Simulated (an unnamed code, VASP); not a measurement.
Y2Si3O: VASP beside the unnamed code

Contents of INCAR:

```
SYSTEM = Y2Si3O
PREC = Accurate ; ENCUT = 600
EDIFF = 1E-6 ; ISMEAR = 0
SIGMA = 0.1 ; LREAL = .FALSE.
LASPH = .TRUE. ; NELM = 200
ALGO = Normal ; ISIF = 2
LWAVE = .FALSE. ; LCHARG = .TRUE.
ISPIN = 2 ; MAGMOM = 0 0 0 0 0 1
LORBIT = 11 ; LMAXMIX = 4
GGA = PE ; LELF = .TRUE.
LVHAR = .TRUE. ; NBANDS = 33
GGA_COMPAT = .FALSE.
```

KPOINTS

```
Automatic mesh
0
G
  6 6 4
  0 0 0
```

The input POSCAR:

```
Y2Si3O
1.0
    5.6138725910      0.0000000000      0.0000000000
   -2.8069362955      4.8617562774      0.0000000000
    0.0000000000      0.0000000000      4.8444618380
Y Si O
2 3 1
Direct
    0.3333333333      0.6666666667      0.5000000000
    0.6666666667      0.3333333333      0.5000000000
    0.5000000000      0.0000000000      0.0000000000
    0.0000000000      0.5000000000      0.0000000000
    0.5000000000      0.5000000000      0.0000000000
    0.0000000000      0.0000000000      0.0000000000
```

Input for the unnamed code:

```yaml
crystal:
  lattice:
    - [5.613872591, 0.0, 0.0]
    - [-2.8069362955, 4.8617562774, 0.0]
    - [0.0, 0.0, 4.844461838]
  atoms:
    - { symbol: "Y", position: [0.3333333333, 0.6666666667, 0.5] }
    - { symbol: "Y", position: [0.6666666667, 0.3333333333, 0.5] }
    - { symbol: Si, position: [0.5, 0.0, 0.0] }
    - { symbol: Si, position: [0.0, 0.5, 0.0] }
    - { symbol: Si, position: [0.5, 0.5, 0.0] }
    - { symbol: O, position: [0.0, 0.0, 0.0], spin: 1.0 }
basis:
  ecutwfc: 420
kpoints:
  mp_grid: { grid: [6, 6, 4] }
hamiltonian:
  xc: pbe
scf:
  occupations: { method: gaussian, width: 0.1 }
  lower_state_search: "off"
output:
  forces: true
  stress: true
  eigenvalues: true
  populations: true
magnetization:
  spin_polarized: true
```

Alike in both runs: task single point; functional PBE; k mesh 6 × 6 × 4; occupations gaussian, width 0.1 eV; collinear spin.

|  | VASP | unnamed code |
| --- | --- | --- |
| version | VASP 6.6.1 | unnamed code |
| potentials or method | VASP PAW PBE potentials, release 64 (Y_sv, Si, O) | scalar-relativistic, plane waves, PAW |
| plane-wave cutoff (eV) | 600 | 420 |
| valence electrons in the cell | 40 | 40 |

The unnamed code gave:

```
gap on the k mesh at the Fermi level (eV)                     : none
pressure (GPa)                                                : 0.1
traceless stress, the component that is largest in VASP (GPa) : -0.04
net moment per atom (μB)                                      : 0.00
```

What did VASP give for the same quantities?

gap on the k mesh at the Fermi level (eV): none; pressure (GPa): 0.0; traceless stress, the component that is largest in VASP (GPa): -0.06; net moment per atom (μB): 0.00.

A gap of «none» marks a metal or a gap that the smearing closes. The unnamed code's warnings: seeded moment not kept.

Time and hardware:

|  | VASP | unnamed code |
| --- | --- | --- |
| wall time | not given | 13 s |
| run on | 1 core | 1 thread |
| processor | virtual AMD Turin | Intel Xeon Platinum 8488C (Sapphire Rapids) |
| launch command | `mpirun -np 1 vasp_std > vasp.out` | `dft run input.yaml --threads 1 --pin off --max-ram 2560MiB --backend cpu --events-out ev --progress --plain --runs-dir out` |

Each run was timed once on a shared host, so it is rough. A time includes anything else that the run computed. The unnamed code was a development build. These times show the scale of the cost.
